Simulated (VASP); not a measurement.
# H2Os (P4mm) in VASP: relaxation of cell and atoms with PBE

Aim: the relaxation of cell and atoms of H2Os with PBE.

Everything below comes from runs of VASP 6.6.1. Logs are shortened: lines on timing, memory, paths and dates and some standing lists are left out, and cuts for length are marked.

## 1. The cell of the first run

Symmetry: P4mm, No. 99, tetragonal system. Conventional cell: a = 2.652 Å, b = 2.652 Å, c = 4.531 Å, α = 90.00°, β = 90.00°, γ = 90.00°. Within 2.7 Å of H (site symmetry 4mm) lie 2 Os at 1.95 to 2.58 Å and 4 H at 2.65 Å. H (site symmetry 4mm) has 4 Os at 1.90 Å within 2.5 Å. Within 2.7 Å of Os (site symmetry 4mm) lie 6 H at 1.90 to 2.58 Å and 4 Os at 2.65 Å.

The cell was generated, and may not be a known phase.

## 2. Relaxation of cell and atoms, PBE

INCAR reads:

```
PREC = Accurate
ENCUT = 600
EDIFF = 1E-7
ISMEAR = 0
SIGMA = 0.1
LREAL = F
LASPH = T
NELM = 120
ALGO = Normal
ISIF = 3
LWAVE = F
LCHARG = F
GGA = PE
IBRION = 2
NSW = 90
EDIFFG = -0.04
GGA_COMPAT = F
NELMIN = 4
```

KPOINTS reads:

```
Automatic mesh
0
Gamma
  6 6 4
```

POSCAR reads:

```
H2Os
1.0
    2.6523882700      0.0000000000      0.0000000000
    0.0000000000      2.6523882700      0.0000000000
    0.0000000000      0.0000000000      4.5307030500
H Os
2 1
Direct
    0.5000000000      0.5000000000      0.8561642500
    0.0000000000      0.0000000000      0.3554545000
    0.5000000000      0.5000000000      0.2867434900
```

Potentials or basis: VASP PAW PBE potentials, release 64 (H, Os).

Command:

```sh
cat potpaw_PBE.64/H/POTCAR potpaw_PBE.64/Os/POTCAR > POTCAR
mpirun -np 1 vasp_std > vasp.out
```

OUTCAR:

```text
PREC = Accurate
   ENCUT = 600
   EDIFF = 1E-7
   ISMEAR = 0
   LREAL = F
   LASPH = T
   NELM = 120
   ISIF = 3
   GGA = PE
   IBRION = 2
   NSW = 90
   EDIFFG = -0.04
   NELMIN = 4

 ion  position               nearest neighbor table
   1  0.500  0.500  0.856-   3 1.95
   2  0.000  0.000  0.355-   3 1.90   3 1.90   3 1.90   3 1.90
   3  0.500  0.500  0.287-   2 1.90   2 1.90   2 1.90   2 1.90   1 1.95

  LATTYP: Found a simple tetragonal cell.
 ALAT       =     2.6523882700
 C/A-ratio  =     1.7081598125

  Lattice vectors:

 A1 = (   2.6523882700,   0.0000000000,   0.0000000000)
 A2 = (   0.0000000000,   2.6523882700,   0.0000000000)
 A3 = (   0.0000000000,   0.0000000000,   4.5307030500)

Analysis of symmetry for initial positions (statically):
=====================================================================
 Subroutine PRICEL returns:
 Original cell was already a primitive cell.

 Routine SETGRP: Setting up the symmetry group for a
 simple tetragonal supercell.

 Subroutine GETGRP returns: Found  8 space group operations
 (whereof  8 operations were pure point group operations)
 out of a pool of 16 trial point group operations.

The static configuration has the point symmetry C_4v.

Analysis of symmetry for dynamics (positions and initial velocities):
=====================================================================
 Subroutine PRICEL returns:
 Original cell was already a primitive cell.

 Routine SETGRP: Setting up the symmetry group for a
 simple tetragonal supercell.

 Subroutine GETGRP returns: Found  8 space group operations
 (whereof  8 operations were pure point group operations)
 out of a pool of 16 trial point group operations.

The dynamic configuration has the point symmetry C_4v.

 Subroutine INISYM returns: Found  8 space group operations
 (whereof  8 operations are pure point group operations),
 and found     1 'primitive' translations

----------------------------------------------------------------------------------------

                                     Primitive cell

  volume of cell :      31.8742

  direct lattice vectors                    reciprocal lattice vectors
     2.652388270  0.000000000  0.000000000     0.377018709  0.000000000  0.000000000
     0.000000000  2.652388270  0.000000000     0.000000000  0.377018709  0.000000000
     0.000000000  0.000000000  4.530703050     0.000000000  0.000000000  0.220716297

  length of vectors
     2.652388270  2.652388270  4.530703050     0.377018709  0.377018709  0.220716297

  position of ions in fractional coordinates (direct lattice)
     0.500000000  0.500000000  0.856164250
     0.000000000  0.000000000  0.355454500
     0.500000000  0.500000000  0.286743490

  ion indices of the primitive-cell ions
[... 107 lines left out ...]
 conjugate gradient relaxation of ions
 non-spin polarized calculation
 Gauss-broadening in eV      SIGMA  =   0.10
  energy-cutoff  :      600.00
  volume of cell :       31.87
 maximum number of plane-waves:      1080
 NGX is ok and might be reduce to    24

--------------------------------------- Ionic step        1  -------------------------------------------

 number of electron      10.0000000 magnetization

 Free energy of the ion-electron system (eV)
  ---------------------------------------------------
  ext. energy  EPLUGINS =         0.00000000
  ---------------------------------------------------
  free energy    TOTEN  =       -15.19555400 eV

  energy without entropy =      -15.17887981  energy(sigma->0) =      -15.18721690

------------------------ aborting loop because EDIFF is reached ----------------------------------------

  FORCE on cell =-STRESS in cart. coord.  units (eV):
  Direction    XX          YY          ZZ          XY          YZ          ZX
  --------------------------------------------------------------------------------------
  -------------------------------------------------------------------------------------
  Total       -0.0668283     -0.0668283     -5.9968449      0.0000000     -0.0000000      0.0000000
  in kB       -3.3591623     -3.3591623   -301.4349468      0.0000000     -0.0000000      0.0000000
  external PRESSURE =    -102.7177572 kB  Pullay stress =       0.0000000 kB
[... 92 lines left out ...]
  FREE ENERGIE OF THE ION-ELECTRON SYSTEM (eV)
  ---------------------------------------------------
  free  energy   TOTEN  =       -15.7949151771 eV

  energy  without entropy=      -15.7832410076  energy(sigma->0) =      -15.78907809

 E-fermi :   3.7391     XC(G=0): -11.0784

 val. band max:        3.7350454178   @ k =   0.5000   0.1667   0.0000
 cond. band min:       3.7458712425   @ k =   0.3333   0.3333   0.5000
 fundamental gap:      0.0108258247
 Fermi energy:         3.7390788254

 k-point     1 :       0.0000    0.0000    0.0000
  band No.  band energies     occupation
      1      -6.9841      2.00000
      2      -2.9751      2.00000
      3      -1.2250      2.00000
      4       4.4793      0.00000
      5       4.4793      0.00000
      6       5.6885      0.00000
      7       5.7728      0.00000
      8      12.1429      0.00000
      9      17.9288      0.00000
[... 265 lines left out ...]
 k-point    24 :       0.5000    0.0000    0.5000
  band No.  band energies     occupation
      1      -2.3298      2.00000
      2      -1.2001      2.00000
      3       0.5525      2.00000
      4       1.1424      2.00000
      5       2.7227      2.00000
      6       3.8278      0.20936
      7       4.8060      0.00000
      8      10.4854      0.00000
      9      12.1382      0.00000

 [... further k-points ...]

[... ionic steps 4 to 22 ...]

--------------------------------------- Ionic step       23  -------------------------------------------

 number of electron      10.0000000 magnetization

------------------------ aborting loop because EDIFF is reached ----------------------------------------
[... 69 lines left out ...]
--------------------------------------- Ionic step       25  -------------------------------------------

 number of electron      10.0000001 magnetization

 Free energy of the ion-electron system (eV)
  ---------------------------------------------------
  ext. energy  EPLUGINS =         0.00000000
  ---------------------------------------------------
  free energy    TOTEN  =       -15.84800130 eV

  energy without entropy =      -15.83260445  energy(sigma->0) =      -15.84030288

 E-fermi :   3.9133     XC(G=0): -11.2571

 val. band max:        3.8696194112   @ k =   0.3333   0.1667   0.0000
 cond. band min:       3.9183766252   @ k =   0.3333   0.3333   0.0000
 fundamental gap:      0.0487572140
 Fermi energy:         3.9133364087

 k-point     1 :       0.0000    0.0000    0.0000
  band No.  band energies     occupation
      1      -6.7938      2.00000
      2      -3.0953      2.00000
      3      -0.8092      2.00000
      4       4.6806      0.00000
      5       4.6806      0.00000
      6       5.8146      0.00000
      7       7.3710      0.00000
      8      13.2869      0.00000
      9      18.2596      0.00000
[... 306 lines left out ...]
  FREE ENERGIE OF THE ION-ELECTRON SYSTEM (eV)
  ---------------------------------------------------
  free  energy   TOTEN  =       -15.8480013029 eV

  energy  without entropy=      -15.8326044522  energy(sigma->0) =      -15.84030288

 reached required accuracy - stopping structural energy minimisation
```

CONTCAR:

```text
H2Os
   1.00000000000000
     2.6652752449385071    0.0000000000000000    0.0000000000000000
     0.0000000000000000    2.6652752449385075   -0.0000000000000000
     0.0000000000000000   -0.0000000000000000    3.6945566031818240
  H               Os
     2     1
Direct
     0.5000000000000000    0.5000000000000000    0.8344992789218358
     0.0000000000000000    0.0000000000000000    0.3816052954115678
     0.5000000000000000    0.5000000000000000    0.2822576656665949

  0.00000000E+00  0.00000000E+00  0.00000000E+00
  0.00000000E+00  0.00000000E+00  0.00000000E+00
  0.00000000E+00  0.00000000E+00  0.00000000E+00
```

It took 3.9 min on 1 thread of Intel Xeon 8481C, shared host; peak memory 0.17 GiB.

Results:

| Property | Result |
| --- | --- |
| Free energy | -15.8480 eV |
| Relaxed volume | 8.75 Å³/atom |
| Relaxed cell | a = 2.665 Å, b = 2.665 Å, c = 3.695 Å, α = 90.00°, β = 90.00°, γ = 90.00° |
| Space group after relaxing (to 0.1 Å) | P4mm (No. 99) |
| Energy gained by relaxing | 217.5 meV/atom |
| Ionic steps | 25 |
| Pressure after relaxing | 0.4 GPa |
| Largest force after relaxing | 0.021 eV/Å |
| Band gap on the k mesh | zero (bands 5 and 6 overlap by 4.38 eV) |

Forces in eV/Å, atoms in the order of the input:
```
H    0.000  0.000 -0.008
H    0.000  0.000 -0.014
Os   0.000  0.000  0.021
```

Stress tensor (GPa, compression positive):
```
0.43 0.00 0.00
0.00 0.43 0.00
0.00 0.00 0.28
```

The path:
| step | energy change (eV) | largest force (eV/Å) | pressure (GPa) | volume (Å³) |
| --- | --- | --- | --- | --- |
| 1 | 0.0000 | 2.2480 | -10.27 | 31.87 |
| 2 | -0.5909 | 0.6496 | 2.17 | 28.74 |
| 3 | -0.5994 | 0.1143 | 0.11 | 29.03 |
| 4 | -0.5995 | 0.1457 | 0.49 | 28.97 |
| 5 | -0.6009 | 0.1225 | -0.46 | 29.04 |
| 6 | -0.6012 | 0.1036 | -1.24 | 29.10 |
| 7 | -0.6021 | 0.0812 | -1.24 | 29.05 |
| 8 | -0.6046 | 0.0677 | -1.23 | 28.88 |
| 9 | -0.6086 | 0.1449 | -1.18 | 28.54 |
| 10 | -0.6151 | 0.2306 | -0.94 | 27.86 |
| 11 | -0.6211 | 0.3161 | 0.89 | 26.54 |
| 12 | -0.6213 | 0.2614 | -0.02 | 27.07 |
| 13 | -0.6221 | 0.2504 | 0.02 | 27.03 |
| 14 | -0.6242 | 0.2348 | 0.15 | 26.92 |
| 15 | -0.6278 | 0.2065 | 0.44 | 26.68 |
| 16 | -0.6316 | 0.1723 | 1.18 | 26.21 |
| 17 | -0.6334 | 0.1454 | 0.91 | 26.26 |
| 18 | -0.6374 | 0.1309 | 0.09 | 26.40 |
| 19 | -0.6387 | 0.2831 | -1.39 | 26.69 |
| 20 | -0.6392 | 0.2020 | -0.88 | 26.59 |
| 21 | -0.6403 | 0.1968 | -0.74 | 26.57 |
| 22 | -0.6432 | 0.1825 | -0.44 | 26.50 |
| 23 | -0.6475 | 0.1607 | 0.23 | 26.37 |
| 24 | -0.6506 | 0.1407 | 1.61 | 26.11 |
| 25 | -0.6524 | 0.0213 | 0.38 | 26.24 |

Final structure:
```cif
data_structure
_symmetry_space_group_name_H-M 'P 1'
_symmetry_Int_Tables_number 1
_cell_length_a 2.6653
_cell_length_b 2.6653
_cell_length_c 3.6946
_cell_angle_alpha 90.000
_cell_angle_beta 90.000
_cell_angle_gamma 90.000
_cell_volume 26.24
loop_
_atom_site_label
_atom_site_type_symbol
_atom_site_fract_x
_atom_site_fract_y
_atom_site_fract_z
_atom_site_occupancy
H1 H 0.50000 0.50000 0.83450 1
H2 H 0.00000 0.00000 0.38161 1
Os1 Os 0.50000 0.50000 0.28226 1
```

Caveat: the k points lie up to 0.43 Å⁻¹ apart in the final cell, too coarse for converged energies and pressures of a metal; the volume moved by over 15 % at a fixed basis, so the end points are rough; spin-orbit coupling is left out, which moves the levels of the heavy elements.

The gap in the log of VASP goes by the Fermi energy; the results here count the filled bands.